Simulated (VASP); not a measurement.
# MoW3 (Pm-3m) in VASP: single point with PBE

Aim: the single point of MoW3 with PBE.

Everything below comes from runs of VASP 6.6.1. Logs are shortened: lines on timing, memory, paths and dates and some standing lists are left out, and cuts for length are marked.

**1. The cell of the first run**

It takes space group Pm-3m (No. 221, cubic). Conventional cell: a = 6.895 Å, b = 6.895 Å, c = 6.895 Å, α = 90.00°, β = 90.00°, γ = 90.00°. Mo (site symmetry m-3m) has 6 W at 2.36 Å within 3.1 Å. W (site symmetry 4mm) has 1 W at 2.17 Å and 1 Mo at 2.36 Å within 2.9 Å.

The cell was generated, and may not be a known phase.

**2. Single point, PBE, collinear spin**

The input, INCAR:

```
ALGO = Normal ; EDIFF = 1E-7
ENCUT = 520 ; GGA = PE
ISIF = 2 ; ISMEAR = 0
ISPIN = 2 ; LASPH = True
LCHARG = False ; LMAXMIX = 4
LORBIT = 11 ; LREAL = False
LWAVE = False ; MAGMOM = 1 1 0 0 0 0 0 0
NBANDS = 70 ; NELM = 150
PREC = Accurate ; SIGMA = 0.1
```

The input, KPOINTS:

```
k-points
0
Gamma
  4 4 4
```

The input, POSCAR:

```
MoW3
1.0
    6.8948762530      0.0000000000      0.0000000000
    0.0000000000      6.8948762530      0.0000000000
    0.0000000000      0.0000000000      6.8948762530
Mo W
2 6
Direct
    0.5000000000      0.5000000000      0.5000000000
    0.0000000000      0.0000000000      0.0000000000
    0.3424536887      0.0000000000      0.0000000000
    0.6575463113      0.0000000000      0.0000000000
    0.0000000000      0.3424536887      0.0000000000
    0.0000000000      0.6575463113      0.0000000000
    0.0000000000      0.0000000000      0.3424536887
    0.0000000000      0.0000000000      0.6575463113
```

Potentials or basis: VASP PAW PBE potentials, release 64 (Mo_sv, W_sv).

On the command line:

```sh
$ cat potpaw_PBE.64/Mo_sv/POTCAR potpaw_PBE.64/W_sv/POTCAR > POTCAR
$ mpirun -np 1 vasp_std > vasp.out
```

OUTCAR:

```text
EDIFF = 1E-7
   ENCUT = 520
   GGA = PE
   ISIF = 2
   ISMEAR = 0
   ISPIN = 2
   LASPH = True
   LORBIT = 11
   LREAL = False
   NELM = 150
   PREC = Accurate

 ion  position               nearest neighbor table
   1  0.500  0.500  0.500-
   2  0.000  0.000  0.000-   3 2.36   4 2.36   5 2.36   6 2.36   7 2.36   8 2.36
   3  0.342  0.000  0.000-   4 2.17   2 2.36   5 3.34   6 3.34   7 3.34   8 3.34
   4  0.658  0.000  0.000-   3 2.17   2 2.36   5 3.34   6 3.34   7 3.34   8 3.34
   5  0.000  0.342  0.000-   6 2.17   2 2.36   4 3.34   3 3.34   7 3.34   8 3.34
   6  0.000  0.658  0.000-   5 2.17   2 2.36   4 3.34   3 3.34   7 3.34   8 3.34
   7  0.000  0.000  0.342-   8 2.17   2 2.36   4 3.34   5 3.34   6 3.34   3 3.34
   8  0.000  0.000  0.658-   7 2.17   2 2.36   4 3.34   5 3.34   6 3.34   3 3.34

  LATTYP: Found a simple cubic cell.
 ALAT       =     6.8948762530

  Lattice vectors:

 A1 = (   6.8948762530,   0.0000000000,   0.0000000000)
 A2 = (   0.0000000000,   6.8948762530,   0.0000000000)
 A3 = (   0.0000000000,   0.0000000000,   6.8948762530)

Analysis of symmetry for initial positions (statically):
=====================================================================
 Subroutine PRICEL returns:
 Original cell was already a primitive cell.

 Routine SETGRP: Setting up the symmetry group for a
 simple cubic supercell.

 Subroutine GETGRP returns: Found 48 space group operations
 (whereof 48 operations were pure point group operations)
 out of a pool of 48 trial point group operations.

The static configuration has the point symmetry O_h .

Analysis of symmetry for dynamics (positions and initial velocities):
=====================================================================
 Subroutine PRICEL returns:
 Original cell was already a primitive cell.

 Routine SETGRP: Setting up the symmetry group for a
 simple cubic supercell.

 Subroutine GETGRP returns: Found 48 space group operations
 (whereof 48 operations were pure point group operations)
 out of a pool of 48 trial point group operations.

The dynamic configuration has the point symmetry O_h .

Analysis of structural, dynamic, and magnetic symmetry:
=====================================================================
[... 145 lines left out ...]

 number of electron     112.0000006 magnetization       0.0174148

 number of electron     112.0000006 magnetization      -0.0001808

 Free energy of the ion-electron system (eV)
  ---------------------------------------------------
  ext. energy  EPLUGINS =         0.00000000
  ---------------------------------------------------
  free energy    TOTEN  =       -62.18689060 eV

  energy without entropy =      -62.01296929  energy(sigma->0) =      -62.09992995

 E-fermi :   1.7220     XC(G=0):  -8.0589

 val. band max:        1.7038347550   @ k =   0.5000   0.2500   0.0000
 cond. band min:       1.7274657499   @ k =   0.5000   0.2500   0.2500
 fundamental gap:      0.0236309949
 Fermi energy:         1.7220091396

 spin component 1

 k-point     1 :       0.0000    0.0000    0.0000
  band No.  band energies     occupation
      1     -72.4448      1.00000
      2     -72.4362      1.00000
      3     -72.4362      1.00000
      4     -72.0535      1.00000
      5     -72.0535      1.00000
      6     -72.0535      1.00000
[... 699 lines left out ...]
     67       3.2372      0.00000
     68       3.2372      0.00000
 Fermi energy:         1.7220091396

 spin component 2

 k-point     1 :       0.0000    0.0000    0.0000
  band No.  band energies     occupation
      1     -72.4448      1.00000
      2     -72.4362      1.00000
      3     -72.4362      1.00000
      4     -72.0535      1.00000
      5     -72.0535      1.00000
      6     -72.0535      1.00000
[... 699 lines left out ...]
     67       3.2372      0.00000
     68       3.2372      0.00000
 [bands above 68 left out]

------------------------ aborting loop because EDIFF is reached ----------------------------------------

  FORCE on cell =-STRESS in cart. coord.  units (eV):
  Direction    XX          YY          ZZ          XY          YZ          ZX
  --------------------------------------------------------------------------------------
  -------------------------------------------------------------------------------------
  Total        2.2909369      2.2909369      2.2909369     -0.0000000      0.0000000     -0.0000000
  in kB       11.1980986     11.1980986     11.1980986     -0.0000000      0.0000000     -0.0000000
  external PRESSURE =      11.1980986 kB  Pullay stress =       0.0000000 kB

 VOLUME and BASIS-vectors are now :
 -----------------------------------------------------------------------------
  energy-cutoff  :      520.00
  volume of cell :      327.78
      direct lattice vectors                 reciprocal lattice vectors
     6.894876253  0.000000000  0.000000000     0.145035235  0.000000000  0.000000000
     0.000000000  6.894876253  0.000000000     0.000000000  0.145035235  0.000000000
     0.000000000  0.000000000  6.894876253     0.000000000  0.000000000  0.145035235

 POSITION                                       TOTAL-FORCE (eV/Angst)
 -----------------------------------------------------------------------------------
      3.44744      3.44744      3.44744         0.000000      0.000000      0.000000
      0.00000      0.00000      0.00000         0.000000      0.000000      0.000000
      2.36118      0.00000      0.00000        -0.492903      0.000000      0.000000
      4.53370      0.00000      0.00000         0.492903     -0.000000     -0.000000
      0.00000      2.36118      0.00000         0.000000     -0.492903     -0.000000
      0.00000      4.53370      0.00000        -0.000000      0.492903     -0.000000
      0.00000      0.00000      2.36118         0.000000      0.000000     -0.492903
      0.00000      0.00000      4.53370         0.000000      0.000000      0.492903
 -----------------------------------------------------------------------------------
    total drift:                                0.000000     -0.000000      0.000000

  FREE ENERGIE OF THE ION-ELECTRON SYSTEM (eV)
  ---------------------------------------------------
  free  energy   TOTEN  =       -62.1868906045 eV

  energy  without entropy=      -62.0129692938  energy(sigma->0) =      -62.09992995

 total charge

# of ion       s       p       d       tot
------------------------------------------
    1        2.084   5.958   3.922  11.964
    2        2.459   6.225   4.746  13.430
    3        2.432   6.128   3.562  12.122
    4        2.432   6.128   3.562  12.122
    5        2.432   6.128   3.562  12.122
    6        2.432   6.128   3.562  12.122
    7        2.432   6.128   3.562  12.122
    8        2.432   6.128   3.562  12.122
--------------------------------------------------
tot         19.137  48.950  30.037  98.124

 magnetization (x)

# of ion       s       p       d       tot
------------------------------------------
    1        0.000   0.000   0.000   0.000
    2        0.000   0.000   0.000   0.000
    3       -0.000  -0.000  -0.000  -0.000
    4       -0.000  -0.000  -0.000  -0.000
    5       -0.000  -0.000  -0.000  -0.000
    6       -0.000  -0.000  -0.000  -0.000
    7       -0.000  -0.000  -0.000  -0.000
    8       -0.000  -0.000  -0.000  -0.000
--------------------------------------------------
tot         -0.000  -0.000   0.000   0.000
```

OSZICAR:

```text
N       E                     dE             d eps       ncg     rms          rms(c)
DAV:   1     0.137573450966E+04    0.13757E+04   -0.66511E+04  3384   0.155E+03
DAV:   2     0.984441125440E+00   -0.13748E+04   -0.13344E+04  3088   0.491E+02
DAV:   3    -0.695122085818E+02   -0.70497E+02   -0.67108E+02  3740   0.105E+02
DAV:   4    -0.725073144142E+02   -0.29951E+01   -0.28765E+01  3568   0.180E+01
[... 27 lines left out ...]
DAV:  32    -0.621868897933E+02   -0.72773E-06   -0.80364E-06  2680   0.123E-02    0.120E-02
DAV:  33    -0.621868894198E+02    0.37351E-06   -0.26023E-06  2734   0.452E-03    0.471E-03
DAV:  34    -0.621868904437E+02   -0.10239E-05   -0.20736E-06  2330   0.672E-03    0.255E-03
DAV:  35    -0.621868905847E+02   -0.14100E-06   -0.48586E-07  2260   0.229E-03    0.267E-03
DAV:  36    -0.621868906045E+02   -0.19800E-07   -0.15255E-07  2062   0.134E-03
   1 F= -.62186891E+02 E0= -.62099930E+02  d E =-.173921E+00  mag=    -0.0001
```

Run time: 25 min. Hardware: 1 thread of Oxide Virtual Turin-like, shared host; peak memory 0.68 GiB.

Results:

```
Free energy                                           : -62.1869 eV
Pressure                                              : 1.1 GPa
Largest force                                         : 0.493 eV/Å
Band gap on the k mesh                                : zero (filled and empty bands overlap)
Net moment                                            : 0.00 μB per cell
Valence electrons inside the program's atomic spheres : Mo 11.96, 13.43; W 12.12
```

Forces in eV/Å, atoms in the order of the input:
```
Mo   0.000  0.000  0.000
Mo   0.000  0.000  0.000
W   -0.493  0.000  0.000
W    0.493  0.000  0.000
W    0.000 -0.493  0.000
W    0.000  0.493  0.000
W    0.000  0.000 -0.493
W    0.000  0.000  0.493
```

Caveat: spin-orbit coupling is left out, which moves the levels of the heavy elements.

The gap in the log of VASP goes by the Fermi energy; the results here count the filled bands.